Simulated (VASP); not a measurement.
Here is a VASP 6.6.1 calculation.

The input INCAR:

```
SYSTEM = TaN
  ALGO = Fast
  EDIFF = 1E-6
  ENCUT = 520
  GGA = PE
  ISIF = 2
  ISMEAR = 0
  LASPH = .TRUE.
  LCHARG = .FALSE.
  LREAL = .FALSE.
  LWAVE = .FALSE.
  NBANDS = 24
  NELM = 100
  PREC = Accurate
  SIGMA = 0.1
```

The input KPOINTS:

```
k-points
0
G
  18 18 8
  0 0 0
```

The input POSCAR:

```
TaN
1.0
    3.2336897094      0.0000000000      0.0000000000
   -1.6168448547      2.8004574363      0.0000000000
    0.0000000000      0.0000000000      6.1480507224
Ta N
2 2
Direct
    0.3333333333      0.6666666667      0.0294383335
    0.6666666667      0.3333333333      0.5294383335
    0.3333333333      0.6666666667      0.3555616665
    0.6666666667      0.3333333333      0.8555616665
```

Potentials or basis: VASP PAW PBE potentials, release 64 (Ta_pv, N).

Launch:

```console
$ cat potpaw_PBE.64/Ta_pv/POTCAR potpaw_PBE.64/N/POTCAR > POTCAR
$ mpirun -np 1 vasp_std > vasp.out
```

**Question.** Predict the band gap on the k mesh.

**Answer.** Zero (bands 16 and 17 overlap by 0.48 eV).

**Question.** Estimate the pressure.

**Answer.** -12.0 GPa.

**Question.** Predict the largest force.

**Answer.** 0.013 eV/Å.

Forces on the atoms (eV/Å):
```
Ta   0.000  0.000 -0.013
Ta   0.000  0.000 -0.013
N    0.000  0.000  0.013
N    0.000  0.000  0.013
```

Caveat: the cell stands under tension; spin-orbit coupling is left out, which moves the levels of the heavy elements.

Timing: the PBE single point behind this (4 atoms in its input) needed 4.3 min on one MPI rank of AMD EPYC 9755. The host was shared, so the time is rough.
